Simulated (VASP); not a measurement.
**Li2S: single point with PBEsol**

The system is Li2S.

```xyz
3
Lattice="0.0000 2.8819 2.8819 2.8819 0.0000 2.8819 2.8819 2.8819 0.0000" Properties=species:S:1:pos:R:3 pbc="T T T"
S     0.0000    0.0000    0.0000
Li    4.3229    4.3229    4.3229
Li    1.4410    1.4410    1.4410
```

This cell differs from its parent crystal: volume scaled by 1.04.

- Program: VASP 6.6.1
- Task: single point
- Functional: PBEsol
- Potentials or basis: VASP PAW PBE potentials, release 64 (S, Li_sv)
- Cutoff: 750 eV
- k mesh: 8 × 8 × 8
- Occupations: fermi-dirac, width 0.05 eV
- Spin: no spin polarisation
- Dipole correction: no
- Further INCAR settings: ALGO = Normal; EDIFF = 1e-06; NBANDS = 13

| Quantity | Value |
| --- | --- |
| Pressure | -2.2 GPa |
| Band gap on the k mesh | 3.24 eV, indirect (least direct gap 3.93 eV) |

Levels at points of the mesh, in eV from the valence-band top:
```tsv
k point	band 4	band 5	band 6	band 7	band 8	band 9
(0.00, 0.00, 0.00)	0.00	0.00	0.00	3.93	6.13	6.13
(0.50, 0.00, 0.00)	-2.82	-0.49	-0.49	5.84	6.46	6.46
(0.50, 0.50, 0.00)	-2.13	-1.38	-1.38	3.24	6.92	10.72
```

It took 14 s on 1 thread of Intel(R) Xeon(R) 6975P-C (Granite Rapids), with other jobs on the host, peak memory 0.2 GiB.

Caveat: the PAW data sets were made with another functional, which shifts forces and pressure a little. A k mesh can miss the band edges.
